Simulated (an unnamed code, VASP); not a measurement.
**One calculation of AgCl, two programs**

```
CELL_PARAMETERS angstrom
-3.96430 0.00000 -0.19707
0.00000 -3.96806 0.00000
-0.94589 0.00000 11.19051
ATOMIC_POSITIONS crystal
Ag 0.66213 0.75000 0.87519
Ag 0.71213 0.75000 0.37519
Ag 0.23787 0.25000 0.12481
Ag 0.18787 0.25000 0.62481
Cl 0.16257 0.25000 0.87486
Cl 0.21257 0.25000 0.37486
Cl 0.73743 0.75000 0.12514
Cl 0.68743 0.75000 0.62514
```

Alike in both runs: task single point; functional PBE; k mesh 7 × 7 × 3; occupations gaussian, width 0.05 eV; no spin polarisation.

|  | VASP | unnamed code |
| --- | --- | --- |
| version | VASP 6.6.1 | unnamed code |
| potentials or method | VASP PAW PBE potentials, release 64 (Ag, Cl) | scalar-relativistic, plane waves, PAW |
| plane-wave cutoff (eV) | 520 | 420 |
| valence electrons in the cell | 72 | 104 |

VASP gave:

| Quantity | Value |
| --- | --- |
| gap on the k mesh at the Fermi level (eV) | 0.94 |
| least direct gap on the mesh (eV) | 2.18 |
| pressure (GPa) | -0.2 |
| traceless stress, the component that is largest in VASP (GPa) | 0.21 |
| rms of the force components (eV/Å) | 0.024 |

What did the unnamed code give for the same quantities?

gap on the k mesh at the Fermi level (eV): 0.94; least direct gap on the mesh (eV): 2.18; pressure (GPa): -0.1; traceless stress, the component that is largest in VASP (GPa): 0.21; rms of the force components (eV/Å): 0.024.

Atom by atom the forces differ by 0.000 eV/Å (rms over components). VASP's potentials hold 72 valence electrons a cell and the unnamed code's 104, so a difference there can come from the potentials and not from the codes.

How long it took:

- unnamed code: 13 s of wall time on 2 threads of an Arm Neoverse V1, started by `dft run input.yaml --threads 2 --pin off --max-ram 5120MiB --backend cpu --events-out ev --progress --plain --runs-dir out`.

Each run was timed once on a host shared with other jobs, which can slow it. A time includes anything else that the run computed. The unnamed code was a development build. These times show the scale of the cost.
